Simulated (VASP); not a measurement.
A run of VASP 6.6.1 is set up as follows.

File INCAR:

```
ALGO = Normal ; EDIFF = 1E-6
ENCUT = 600 ; GGA = PE
GGA_COMPAT = False ; ISIF = 2
ISMEAR = 0 ; LASPH = True
LCHARG = False ; LREAL = False
LWAVE = False ; NBANDS = 34
NELM = 120 ; PREC = Accurate
SIGMA = 0.1
```

File KPOINTS:

```
k-points
0
Gamma
  6 6 4
```

File POSCAR:

```
TiC3
1.0
    4.4866353771      0.0000000000      0.0000000000
   -2.2433176886      3.8855402141      0.0000000000
    0.0000000000      0.0000000000      3.7650211462
Ti C
2 6
Direct
    0.3333333333      0.6666666667      0.0000000000
    0.6666666667      0.3333333333      0.0000000000
    0.6677359451      0.0000000000      0.5000000000
    0.6677359451      0.6677359451      0.5000000000
    0.0000000000      0.3322640549      0.5000000000
    0.3322640549      0.3322640549      0.5000000000
    0.3322640549      0.0000000000      0.5000000000
    0.0000000000      0.6677359451      0.5000000000
```

Potentials or basis: VASP PAW PBE potentials, release 64 (Ti_sv, C).

Run with:

```bash
$ cat potpaw_PBE.64/Ti_sv/POTCAR potpaw_PBE.64/C/POTCAR > POTCAR
$ mpirun -np 1 vasp_std > vasp.out
```

Problem. Predict the largest force.

Solution. 0.051 eV/Å.

Problem. Predict the pressure.

Solution. -0.5 GPa.

Problem. What does it give for the band gap on the k mesh?

Solution. Zero (bands 24 and 25 overlap by 1.53 eV).

Stress tensor (GPa, compression positive):
```
-0.37  0.00  0.00
 0.00 -0.37  0.00
 0.00  0.00 -0.70
```

Caveat: the k points lie up to 0.42 Å⁻¹ apart, too coarse for converged energies and pressures of a metal; the cell differs from its parent crystal (atoms taken out).

The PBE single point behind this (8 atoms in its input) took 62 s of wall time on one MPI rank of Intel Xeon 8481C. The host was shared, so the time is rough.
